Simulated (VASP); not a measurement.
Set up this calculation in VASP 6.6.1, as the native input.

```yaml
Task: single point
Functional: PBE
Potentials_or_basis: VASP PAW PBE potentials, release 64 (B, N)
Cutoff: 600 eV
k_mesh: 8 × 8 × 4
Occupations: gaussian, width 0.2 eV
Spin: no spin polarisation
Dipole_correction: no
Further_INCAR_settings: ALGO = Normal; EDIFF = 1e-06; NBANDS = 15
```

The structure of B3N lies in POSCAR:

```
B3N
1.0
    2.6886102910      0.0000000000      0.0000000000
   -1.3443051455      2.3284048129      0.0000000000
    0.0000000000      0.0000000000      7.6832468201
B N
3 1
Direct
    0.0000000000      0.0000000000      0.0000000000
    0.3333333333      0.6666666667      0.5000000000
    0.6666666667      0.3333333333      0.5000000000
    0.3333333333      0.6666666667      0.0000000000
```

The input as run:

INCAR

```
SYSTEM = B3N
  PREC = Accurate
  ENCUT = 600
  EDIFF = 1E-6
  ISMEAR = 0
  SIGMA = 0.2
  LREAL = .FALSE.
  LASPH = .TRUE.
  NELM = 120
  ALGO = Normal
  ISIF = 2
  LWAVE = .FALSE.
  LCHARG = .FALSE.
  GGA = PE
  NBANDS = 15
  GGA_COMPAT = .FALSE.
```

KPOINTS

```
Automatic mesh
0
G
  8 8 4
  0 0 0
```

Potentials or basis: VASP PAW PBE potentials, release 64 (B, N).

Run with:

```console
$ cat potpaw_PBE.64/B/POTCAR potpaw_PBE.64/N/POTCAR > POTCAR
$ mpirun -np 1 vasp_std > vasp.out
```

It gave:

| Quantity | Value |
| --- | --- |
| Pressure | 0.0 GPa |
| Band gap on the k mesh | zero (bands 7 and 8 overlap by 3.19 eV) |

Caveat: this functional lacks dispersion, which binds layers or chains, so the pressure and a relaxed spacing across them are unreliable.

Wall time 18 s on 1 thread of Intel(R) Xeon(R) Processor (Emerald Rapids) (shared host), peak memory 0.18 GiB.
